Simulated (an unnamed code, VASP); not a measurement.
**Ge3Cl in VASP and in the unnamed code**

```
CELL_PARAMETERS angstrom
7.23296 0.00000 0.00000
-3.61648 6.26392 0.00000
0.00000 0.00000 4.39558
ATOMIC_POSITIONS crystal
Ge 0.26837 0.13419 0.75000
Ge 0.86581 0.13419 0.75000
Ge 0.86581 0.73163 0.75000
Ge 0.73163 0.86581 0.25000
Ge 0.13419 0.86581 0.25000
Ge 0.13419 0.26837 0.25000
Cl 0.66667 0.33333 0.25000
Cl 0.33333 0.66667 0.75000
```

Change from the starting cell: species swapped into the Ca3Eu type (P6_3/mmc, No. 194).

Alike in both runs: functional PBE; k mesh 3 × 3 × 4; occupations gaussian, width 0.1 eV; no spin polarisation.

The unnamed code relaxed the structure, and its values are those at the end. VASP's run is a single point on that final structure, the one shown.

|  | VASP | unnamed code |
| --- | --- | --- |
| version | VASP 6.6.1 | unnamed code |
| potentials or method | VASP PAW PBE potentials, release 64 (Ge_d, Cl) | scalar-relativistic, plane waves, PAW |
| plane-wave cutoff (eV) | 520 | 420 |
| valence electrons in the cell | 98 | 98 |

```csv
,VASP,unnamed code,unnamed code less VASP
gap on the k mesh at the Fermi level (eV),none,none,-
pressure (GPa),0.0,-0.2,-0.11
rms of the force components (eV/Å),0.016,0.012,-0.0041
```

A gap of «none» marks a metal or a gap that the smearing closes. The functional is the same, so the differences come from potentials, cutoffs and numerics.

Cost of the runs:

- unnamed code: 68 s of wall time on 1 thread of an Arm Neoverse V2, started by `dft run input.yaml --threads 1 --pin off --max-ram 2048MiB --backend cpu --events-out ev --progress --plain --runs-dir out`.

Each run was timed once on a host shared with other jobs, which can slow it. The unnamed code's time covers its whole relaxation, of 10 steps. The unnamed code was a development build. These times show the scale of the cost.
